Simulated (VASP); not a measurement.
AcO: single point with PBEsol

The system is AcO.

```
Ac O
1.0
     4.21379    0.00000    0.00000
     0.00000    4.21379    0.00000
     0.00000    0.00000    5.24618
Ac O
2 2
Direct
  0.00000 0.50000 0.00000
  0.50000 0.00000 0.50000
  0.00000 0.00000 0.25000
  0.00000 0.00000 0.75000
```

- Program: VASP 6.6.1
- Task: single point
- Functional: PBEsol
- Potentials or basis: VASP PAW PBE potentials, release 64 (Ac, O)
- Cutoff: 520 eV
- k mesh: 4 × 4 × 4
- Occupations: gaussian, width 0.05 eV
- Spin: no spin polarisation
- Dipole correction: no
- Further INCAR settings: ALGO = Normal; EDIFF = 1e-07; NBANDS = 25

```yaml
Pressure: 3.0 GPa
Band_gap_on_the_k_mesh: zero (bands 17 and 18 overlap by 1.81 eV)
```

Stress tensor (GPa, compression positive):
```
-3.02  0.00  0.00
 0.00 -3.02  0.00
 0.00  0.00 14.99
```

Levels at points of the mesh, in eV from the Fermi level:
```tsv
k point	band 14	band 15	band 16	band 17	band 18	band 19	band 20	band 21
(0.00, 0.00, 0.00)	-2.87	-2.49	-2.49	-1.54	-0.33	3.48	3.54	4.10
(0.50, 0.00, 0.00)	-2.94	-2.65	-1.62	-0.67	0.87	1.37	1.54	2.32
(0.50, 0.50, 0.00)	-2.60	-2.60	-1.63	-0.73	0.82	0.82	2.87	4.27
(0.00, 0.00, 0.50)	-3.92	-2.23	-2.23	-0.95	-0.95	3.12	3.12	3.13
(0.50, 0.00, 0.50)	-2.91	-2.51	-2.18	-1.36	1.10	2.45	3.01	3.57
(0.50, 0.50, 0.50)	-3.40	-2.55	-2.55	0.85	0.85	1.57	1.57	3.95
```

It took 70 s on 1 thread of AMD EPYC 7R43 64-Core Processor (Zen 3) (shared host), peak memory 0.18 GiB.

Caveat: the k points lie up to 0.37 Å⁻¹ apart, too coarse for converged energies and pressures of a metal; the PAW data sets were made with another functional, which shifts forces and pressure a little; spin-orbit coupling is left out, which moves the levels of the heavy elements.
